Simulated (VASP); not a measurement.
Input of a VASP 6.6.1 run:

The input INCAR:

```
SYSTEM = SnTe
PREC = Accurate
ENCUT = 500
EDIFF = 1E-6
ISMEAR = -1
SIGMA = 0.05
LREAL = .FALSE.
LASPH = .TRUE.
NELM = 120
ALGO = Normal
ISIF = 2
LWAVE = .FALSE.
LCHARG = .FALSE.
GGA = PS
NBANDS = 17
GGA_COMPAT = .FALSE.
```

Contents of KPOINTS:

```
regular mesh
0
G
  11 11 11
  0 0 0
```

File POSCAR:

```
SnTe
1.0
    0.0000000000      3.0865288906      3.0865288906
    3.0865288906      0.0000000000      3.0865288906
    3.0865288906      3.0865288906      0.0000000000
Te Sn
1 1
Direct
    0.5000000000      0.5000000000      0.5000000000
    0.0000000000      0.0000000000      0.0000000000
```

Potentials or basis: VASP PAW PBE potentials, release 64 (Te, Sn_d).

The run is started by

```console
$ cat potpaw_PBE.64/Te/POTCAR potpaw_PBE.64/Sn_d/POTCAR > POTCAR
$ mpirun -np 1 vasp_std > vasp.out
```

What does it give for the pressure?

3.0 GPa.

Caveat: the PAW data sets were made with another functional, which shifts forces and pressure a little.

The PBEsol single point behind this (2 atoms in its input) took 20 s of wall time on one MPI rank of Intel Xeon 8481C. The host was shared with other jobs, which can slow a run.
